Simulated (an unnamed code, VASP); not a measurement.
# Two plane-wave programs on MgO

```
O Mg
1.0
     3.00859    0.00000    0.00000
    -1.50429    2.60552    0.00000
     0.00000    0.00000   23.07901
O Mg
3 3
Direct
  0.33333 0.66667 0.17332
  0.00000 0.00000 0.27976
  0.66667 0.33333 0.38785
  0.66667 0.33333 0.22654
  0.33333 0.66667 0.32819
  0.00000 0.00000 0.43672
```

Alike in both runs: task single point; functional PBE; k mesh 9 × 9 × 1; occupations gaussian, width 0.05 eV; no spin polarisation.

|  | VASP | unnamed code |
| --- | --- | --- |
| version | VASP 6.6.1 | unnamed code |
| potentials or method | VASP PAW PBE potentials, release 64 (O, Mg) | scalar-relativistic, plane waves, PAW |
| plane-wave cutoff (eV) | 520 | 420 |
| valence electrons in the cell | 24 | 48 |

```csv
,VASP,unnamed code,unnamed code less VASP
gap on the k mesh at the Fermi level (eV),none,none,-
rms of the force components (eV/Å),0.816,0.820,+0.0040
"work function, face that differs most (eV)",10.03,10.01,-0.018
```

A gap of «none» marks a metal or a gap that the smearing closes. VASP's potentials hold 24 valence electrons a cell and the unnamed code's 48, so a difference there can come from the potentials and not from the codes. The unnamed code's warnings: vacuum below fermi.

How long it took:

- unnamed code: 15 s of wall time on 2 threads of an Arm Neoverse N1, started by `dft run input.yaml --threads 2 --pin off --max-ram 6144MiB --backend cpu --events-out ev --progress --plain --runs-dir out`.

Each run was timed once on a shared host, so it is rough. A time includes anything else that the run computed. The unnamed code was a development build.
